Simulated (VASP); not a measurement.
# Co (P-3m1) in VASP: a series of runs, part 2 of 2

VASP 6.6.1. Earlier steps stand in the parts before.

## 3. Single point, PBEsol, collinear spin, ferromagnetic start

Input file INCAR:

```
PREC = Accurate ; ENCUT = 520
EDIFF = 1E-6 ; ISMEAR = -1
SIGMA = 0.1 ; LREAL = False
LASPH = True ; NELM = 150
ALGO = Normal ; ISIF = 2
LWAVE = False ; LCHARG = True
ISPIN = 2 ; MAGMOM = 3 3
LORBIT = 11 ; LMAXMIX = 4
GGA = PS ; LELF = True
LVHAR = True ; NBANDS = 20
```

Input file KPOINTS:

```
regular mesh
0
Gamma
  13 13 7
```

Input file POSCAR:

```
Co
1.0
    2.4873648700      0.0000000000      0.0000000000
   -1.2436824400      2.1541211700      0.0000000000
    0.0000000000      0.0000000000      4.0632895000
Co
2
Direct
    0.6666666667      0.3333333333      0.2598610000
    0.3333333333      0.6666666667      0.7401390000
```

Potentials or basis: VASP PAW PBE potentials, release 64 (Co).

The run is started by

```bash
cat potpaw_PBE.64/Co/POTCAR > POTCAR
mpirun -np 1 vasp_std > vasp.out
```

OUTCAR:

```text
PREC = Accurate
   ENCUT = 520
   EDIFF = 1E-6
   ISMEAR = -1
   LREAL = False
   LASPH = True
   NELM = 150
   ISIF = 2
   ISPIN = 2
   LORBIT = 11
   GGA = PS

 ion  position               nearest neighbor table
   1  0.667  0.333  0.260-   2 2.42   2 2.42   2 2.42   2 2.55   2 2.55   2 2.55
   2  0.333  0.667  0.740-   1 2.42   1 2.42   1 2.42   1 2.55   1 2.55   1 2.55

  LATTYP: Found a hexagonal cell.
 ALAT       =     2.4873648700
 C/A-ratio  =     1.6335719576

  Lattice vectors:

 A1 = (   2.4873648700,   0.0000000000,   0.0000000000)
 A2 = (  -1.2436824400,   2.1541211700,   0.0000000000)
 A3 = (   0.0000000000,   0.0000000000,   4.0632895000)

Analysis of symmetry for initial positions (statically):
=====================================================================
 Subroutine PRICEL returns:
 Original cell was already a primitive cell.

 Routine SETGRP: Setting up the symmetry group for a
 hexagonal supercell.

 Subroutine GETGRP returns: Found 12 space group operations
 (whereof 12 operations were pure point group operations)
 out of a pool of 24 trial point group operations.

The static configuration has the point symmetry D_3d.

Analysis of symmetry for dynamics (positions and initial velocities):
=====================================================================
 Subroutine PRICEL returns:
 Original cell was already a primitive cell.

 Routine SETGRP: Setting up the symmetry group for a
 hexagonal supercell.

 Subroutine GETGRP returns: Found 12 space group operations
 (whereof 12 operations were pure point group operations)
 out of a pool of 24 trial point group operations.

The dynamic configuration has the point symmetry D_3d.

Analysis of structural, dynamic, and magnetic symmetry:
=====================================================================
 Subroutine PRICEL returns:
 Original cell was already a primitive cell.

 Routine SETGRP: Setting up the symmetry group for a
 hexagonal supercell.

 Subroutine GETGRP returns: Found 12 space group operations
[... 138 lines left out ...]
   NGX =  9   NGY =  9   NGZ = 15

 number of electron      17.9999996 magnetization       3.2082236

 Free energy of the ion-electron system (eV)
  ---------------------------------------------------
  ext. energy  EPLUGINS =         0.00000000
  ---------------------------------------------------
  free energy    TOTEN  =       -15.44553667 eV

  energy without entropy =      -15.38741073  energy(sigma->0) =      -15.41647370

 E-fermi :  10.0378     XC(G=0): -13.5549

 val. band max:       10.0320668704   @ k =   0.0769   0.0769   0.2857
 cond. band min:      10.0382780577   @ k =  -0.0769   0.3077   0.1429
 fundamental gap:      0.0062111872
 Fermi energy:        10.0378297639

 spin component 1

 k-point     1 :       0.0000    0.0000    0.0000
  band No.  band energies     occupation
      1       1.0713      1.00000
      2       4.8711      1.00000
      3       7.3916      1.00000
      4       7.4462      1.00000
      5       7.4462      1.00000
      6       7.7394      1.00000
[... 541 lines left out ...]
     19      37.3061      0.00000
     20      38.0205      0.00000

 [... further k-points ...]

 spin component 2

 k-point     1 :       0.0000    0.0000    0.0000
  band No.  band energies     occupation
      1       1.1299      1.00000
      2       5.8099      1.00000
      3       8.9578      0.99998
      4       9.0611      0.99994
      5       9.0611      0.99994
      6       9.3779      0.99864
[... 541 lines left out ...]
     19      37.4545      0.00000
     20      38.3272      0.00000

 [... further k-points ...]
[... 5 lines left out ...]
  --------------------------------------------------------------------------------------
  -------------------------------------------------------------------------------------
  Total       -1.3123064     -1.3123064     -1.5282847      0.0000000     -0.0000000     -0.0000000
  in kB      -96.5736004    -96.5736008   -112.4676071      0.0000002     -0.0000000     -0.0000000
  external PRESSURE =    -101.8716028 kB  Pullay stress =       0.0000000 kB

 VOLUME and BASIS-vectors are now :
 -----------------------------------------------------------------------------
  energy-cutoff  :      520.00
  volume of cell :       21.77
      direct lattice vectors                 reciprocal lattice vectors
     2.487364870  0.000000000  0.000000000     0.402031890  0.232113220  0.000000000
    -1.243682440  2.154121170  0.000000000     0.000000000  0.464226439  0.000000000
     0.000000000  0.000000000  4.063289500     0.000000000  0.000000000  0.246106018

 POSITION                                       TOTAL-FORCE (eV/Angst)
 -----------------------------------------------------------------------------------
      1.24368      0.71804      1.05589         0.000000     -0.000000     -0.459646
     -0.00000      1.43608      3.00740        -0.000000      0.000000      0.459646
 -----------------------------------------------------------------------------------
    total drift:                                0.000000     -0.000000     -0.000000

  FREE ENERGIE OF THE ION-ELECTRON SYSTEM (eV)
  ---------------------------------------------------
  free  energy   TOTEN  =       -15.4455366664 eV

  energy  without entropy=      -15.3874107266  energy(sigma->0) =      -15.41647370

 total charge

# of ion       s       p       d       tot
------------------------------------------
    1        0.489   0.524   7.258   8.271
    2        0.489   0.524   7.258   8.271
--------------------------------------------------
tot          0.979   1.048  14.515  16.542

 magnetization (x)

# of ion       s       p       d       tot
------------------------------------------
    1       -0.015  -0.051   1.685   1.619
    2       -0.015  -0.051   1.685   1.619
--------------------------------------------------
tot         -0.029  -0.102   3.369   3.238
```

OSZICAR:

```text
N       E                     dE             d eps       ncg     rms          rms(c)
DAV:   1     0.846318744590E+02    0.84632E+02   -0.83868E+03 10592   0.125E+03
DAV:   2    -0.129165651130E+02   -0.97548E+02   -0.87914E+02 10248   0.217E+02
DAV:   3    -0.173582789762E+02   -0.44417E+01   -0.42994E+01 11492   0.565E+01
DAV:   4    -0.174245657105E+02   -0.66287E-01   -0.66243E-01 12416   0.604E+00
DAV:   5    -0.174264634070E+02   -0.18977E-02   -0.18976E-02 11540   0.974E-01    0.170E+01
DAV:   6    -0.159016591623E+02    0.15248E+01   -0.83475E+00 11448   0.592E+01    0.668E+00
DAV:   7    -0.154873422025E+02    0.41432E+00   -0.12924E+00 11684   0.214E+01    0.378E+00
DAV:   8    -0.154618855492E+02    0.25457E-01   -0.17303E-02 14704   0.150E+00    0.151E+00
DAV:   9    -0.154474985857E+02    0.14387E-01   -0.28177E-03 16488   0.904E-01    0.491E-01
DAV:  10    -0.154455780533E+02    0.19205E-02   -0.56543E-04 12820   0.270E-01    0.639E-02
DAV:  11    -0.154455463536E+02    0.31700E-04   -0.36911E-05 14832   0.821E-02    0.292E-02
DAV:  12    -0.154455390435E+02    0.73101E-05   -0.45901E-06 10796   0.178E-02    0.180E-02
DAV:  13    -0.154455365652E+02    0.24783E-05   -0.12974E-06  7480   0.125E-02    0.653E-03
DAV:  14    -0.154455366664E+02   -0.10123E-06   -0.40645E-07  5456   0.537E-03
   1 F= -.15445537E+02 E0= -.15416474E+02  d E =-.581259E-01  mag=     3.2082
```

stdout:

```text
POSCAR found type information on POSCAR Co
 POSCAR found :  1 types and       2 ions
 scaLAPACK will be used
 -----------------------------------------------------------------------------
|                                                                             |
|                                                                             |
|     You enforced a specific xc type in the INCAR file but a different       |
|     I HOPE YOU KNOW WHAT YOU ARE DOING!                                     |
|                                                                             |
 -----------------------------------------------------------------------------

 LDA part: xc-table for (Slater+PW92), standard interpolation
 POSCAR, INCAR and KPOINTS ok, starting setup
 FFT: planning ... GRIDC
 FFT: planning ... GRID_SOFT
 FFT: planning ... GRID
 WAVECAR not read
 entering main loop
```

Wall time 46 s (1 thread of Intel Xeon 6975P-C (Granite Rapids), shared host); peak memory 0.19 GiB.

What came out:

```
Free energy                                           : -15.4455 eV
Pressure                                              : -10.2 GPa
Largest force                                         : 0.460 eV/Å
Net moment                                            : 3.21 μB per cell
Site moments                                          : Co +1.62 μB
Valence electrons inside the program's atomic spheres : Co 8.27
```

Forces on the atoms (eV/Å):
```
Co   0.000  0.000 -0.460
Co   0.000  0.000  0.460
```

Levels at points of the mesh, in eV from the Fermi level:
Spin up:
```tsv
k point	band 9	band 10	band 11	band 12	band 13	band 14
(0.00, 0.00, 0.00)	-1.88	-0.81	-0.81	-0.23	6.11	22.00
```
Spin down:
```csv
k point,band 3,band 4,band 5,band 6,band 7,band 8,band 9,band 10,band 11,band 12
"(0.00, 0.00, 0.00)",-1.08,-0.98,-0.98,-0.66,-0.66,-0.19,-0.11,-0.11,1.05,1.05
```

Caveat: the PAW data sets were made with another functional, which shifts forces and pressure a little.

## 4. Single point, PBEsol, collinear spin, antiferromagnetic start

Input file INCAR:

```
SYSTEM = Co
  ALGO = Normal
  EDIFF = 1E-6
  ENCUT = 520
  GGA = PS
  ISIF = 2
  ISMEAR = -1
  ISPIN = 2
  LASPH = .True.
  LCHARG = .True.
  LELF = .True.
  LMAXMIX = 4
  LORBIT = 11
  LREAL = .False.
  LVHAR = .True.
  LWAVE = .False.
  MAGMOM = 3 -3
  NBANDS = 20
  NELM = 150
  PREC = Accurate
  SIGMA = 0.1
```

Input file KPOINTS:

```
k-points
0
Gamma
  13 13 7
  0 0 0
```

POSCAR is that of step 3.

Potentials or basis: VASP PAW PBE potentials, release 64 (Co).

The run is started by

```bash
cat potpaw_PBE.64/Co/POTCAR > POTCAR
mpirun -np 1 vasp_std > vasp.out
```

OUTCAR:

```text
SYSTEM = Co
   EDIFF = 1E-6
   ENCUT = 520
   GGA = PS
   ISIF = 2
   ISMEAR = -1
   ISPIN = 2
   LASPH = .True.
   LORBIT = 11
   LREAL = .False.
   NELM = 150
   PREC = Accurate

 ion  position               nearest neighbor table
   1  0.667  0.333  0.260-   2 2.42   2 2.42   2 2.42   2 2.55   2 2.55   2 2.55
   2  0.333  0.667  0.740-   1 2.42   1 2.42   1 2.42   1 2.55   1 2.55   1 2.55

  LATTYP: Found a hexagonal cell.
 ALAT       =     2.4873648700
 C/A-ratio  =     1.6335719576

  Lattice vectors:

 A1 = (   2.4873648700,   0.0000000000,   0.0000000000)
 A2 = (  -1.2436824400,   2.1541211700,   0.0000000000)
 A3 = (   0.0000000000,   0.0000000000,   4.0632895000)

Analysis of symmetry for initial positions (statically):
=====================================================================
 Subroutine PRICEL returns:
 Original cell was already a primitive cell.

 Routine SETGRP: Setting up the symmetry group for a
 hexagonal supercell.

 Subroutine GETGRP returns: Found 12 space group operations
 (whereof 12 operations were pure point group operations)
 out of a pool of 24 trial point group operations.

The static configuration has the point symmetry D_3d.

[... 742 lines left out ...]
      1       1.0899      1.00000
      2       5.2854      1.00000
      3       7.9938      1.00000
      4       7.9938      1.00000
      5       8.1014      1.00000
      6       8.6531      1.00000
[... 541 lines left out ...]
     19      37.3650      0.00000
     20      38.1523      0.00000

 [... further k-points ...]
[... 5 lines left out ...]
  --------------------------------------------------------------------------------------
  -------------------------------------------------------------------------------------
  Total       -2.3732144     -2.3732144     -2.6738073      0.0000000      0.0000000     -0.0000000
  in kB     -174.6466150   -174.6466157   -196.7674669      0.0000004      0.0000000     -0.0000000
  external PRESSURE =    -182.0202325 kB  Pullay stress =       0.0000000 kB

 VOLUME and BASIS-vectors are now :
 -----------------------------------------------------------------------------
  energy-cutoff  :      520.00
  volume of cell :       21.77
      direct lattice vectors                 reciprocal lattice vectors
     2.487364870  0.000000000  0.000000000     0.402031890  0.232113220  0.000000000
    -1.243682440  2.154121170  0.000000000     0.000000000  0.464226439  0.000000000
     0.000000000  0.000000000  4.063289500     0.000000000  0.000000000  0.246106018

 POSITION                                       TOTAL-FORCE (eV/Angst)
 -----------------------------------------------------------------------------------
      1.24368      0.71804      1.05589         0.000000     -0.000000     -0.526494
     -0.00000      1.43608      3.00740        -0.000000      0.000000      0.526494
 -----------------------------------------------------------------------------------
    total drift:                                0.000000     -0.000000     -0.000000

  FREE ENERGIE OF THE ION-ELECTRON SYSTEM (eV)
  ---------------------------------------------------
  free  energy   TOTEN  =       -15.0531509832 eV

  energy  without entropy=      -14.8705330006  energy(sigma->0) =      -14.96184199

 total charge

# of ion       s       p       d       tot
------------------------------------------
    1        0.483   0.518   7.268   8.270
    2        0.483   0.518   7.268   8.270
--------------------------------------------------
tot          0.967   1.037  14.536  16.540

 magnetization (x)

# of ion       s       p       d       tot
------------------------------------------
    1        0.000   0.004   0.663   0.667
    2       -0.000  -0.004  -0.663  -0.667
--------------------------------------------------
tot          0.000   0.000   0.000   0.000
```

Wall time 65 s (1 thread of Intel Xeon 6975P-C (Granite Rapids), shared host); peak memory 0.18 GiB.

What came out:

```yaml
Free_energy: -15.0532 eV
Pressure: -18.2 GPa
Largest_force: 0.526 eV/Å
Band_gap_on_the_k_mesh: zero (filled and empty bands overlap)
Net_moment: 0.00 μB per cell
Site_moments: Co +0.67, -0.67 μB
Valence_electrons_inside_the_program's_atomic_spheres: Co 8.27
```

Forces on the atoms (eV/Å):
```
Co   0.000  0.000 -0.526
Co   0.000  0.000  0.526
```

Stress tensor (GPa, compression positive):
```
-17.46   0.00   0.00
  0.00 -17.46   0.00
  0.00   0.00 -19.68
```

Caveat: the PAW data sets were made with another functional, which shifts forces and pressure a little.

## 5. Single point, PBEsol

Input file INCAR:

```
PREC = Accurate
ENCUT = 600
EDIFF = 1E-6
ISMEAR = -1
SIGMA = 0.1
LREAL = F
LASPH = T
NELM = 120
ALGO = Normal
ISIF = 2
LWAVE = F
LCHARG = F
GGA = PS
NBANDS = 24
GGA_COMPAT = F
```

Input file KPOINTS:

```
regular mesh
0
Gamma
  13 13 7
```

POSCAR is that of step 4.

Potentials or basis: VASP PAW PBE potentials, release 64 (Co_sv).

The run is started by

```bash
cat potpaw_PBE.64/Co_sv/POTCAR > POTCAR
mpirun -np 1 vasp_std > vasp.out
```

It took 31 s on 1 thread of AMD EPYC 9R45 (Zen 5), shared host; peak memory 0.15 GiB.

Results (log left out):

* Free energy: -15.2043 eV
* Pressure: -23.6 GPa
* Largest force: 0.521 eV/Å
* Band gap on the k mesh: zero (band 17 reaches 12.03 eV, above the bottom of band 18 at 10.68 eV)

Forces in eV/Å, atoms in the order of the input:
```
Co   0.000  0.000 -0.521
Co   0.000  0.000  0.521
```

Stress tensor (GPa, compression positive):
```
-22.58   0.00   0.00
  0.00 -22.58   0.00
  0.00   0.00 -25.51
```

Levels at points of the mesh, in eV from the Fermi level:
| k point | band 14 | band 15 | band 16 | band 17 | band 18 | band 19 | band 20 | band 21 |
| --- | --- | --- | --- | --- | --- | --- | --- | --- |
| (0.00, 0.00, 0.00) | -1.48 | -1.48 | -0.99 | -0.99 | -0.21 | 0.12 | 0.12 | 6.61 |

Caveat: the PAW data sets were made with another functional, which shifts forces and pressure a little; the run has no spin polarisation.

## 6. Summary

```csv
potentials or basis,spin,cutoff (eV),second run,gap on the mesh (eV),pressure (GPa),moment (μB),largest force (eV/Å)
"VASP PAW PBE potentials, release 64 (Co)",off,520,-,none,-20.4,-,0.51
"VASP PAW PBE potentials, release 64 (Co)","collinear, ferromagnetic start",520,-,none,-10.2,3.21,0.46
"VASP PAW PBE potentials, release 64 (Co)","collinear, antiferromagnetic start",520,-,none,-18.2,0.00,0.53
"VASP PAW PBE potentials, release 64 (Co_sv)",off,600,valence_matched,none,-23.6,-,0.52
```

Alike in all rows: task single point; level PBEsol; cell as given; k mesh 13 × 13 × 7; smearing fermi-dirac 0.1 eV.

Caveats: the PAW data sets were made with another functional, which shifts forces and pressure a little.

Total energies depend on the potentials used, so only differences within one code and one set of settings carry meaning.
